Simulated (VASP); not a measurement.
Here is a VASP 6.6.1 calculation.

INCAR

```
  ALGO = Fast
  EDIFF = 1E-6
  ENCUT = 520
  GGA = PE
  ISIF = 2
  ISMEAR = 0
  LASPH = T
  LCHARG = F
  LREAL = F
  LWAVE = F
  NBANDS = 21
  NELM = 100
  PREC = Accurate
  SIGMA = 0.15
```

Contents of KPOINTS:

```
k-points
0
Gamma
  12 12 12
```

POSCAR

```
Sn
1.0
    0.0000000000      2.9616100000      3.2456000000
    3.5295900000      0.0000000000      3.2456000000
    3.5295900000      2.9616100000      0.0000000000
Sn
2
Direct
    0.5000000000      0.5000000000      0.5000000000
    0.7500000000      0.7500000000      0.7500000000
```

Potentials or basis: VASP PAW PBE potentials, release 64 (Sn_d).

Command:

```bash
$ cat potpaw_PBE.64/Sn_d/POTCAR > POTCAR
$ mpirun -np 1 vasp_std > vasp.out
```

**Question.** What does it give for the pressure?

**Answer.** 3.3 GPa.

**Question.** Estimate the band gap on the k mesh.

**Answer.** Zero (bands 14 and 15 overlap by 0.52 eV).

Stress tensor (GPa, compression positive):
```
0.57 0.00 0.00
0.00 5.26 0.00
0.00 0.00 4.05
```

Caveat: the cell differs from its parent crystal (strain +0.0875 x Voigt [1, -1, 0, 0, 0, 0]); the cell stands under pressure; spin-orbit coupling is left out, which moves the levels of the heavy elements.

Time and hardware: the PBE single point behind this (2 atoms in its input) needed 3.7 min on one MPI rank of Intel Xeon Platinum 8488C (Sapphire Rapids). The host was shared with other jobs.
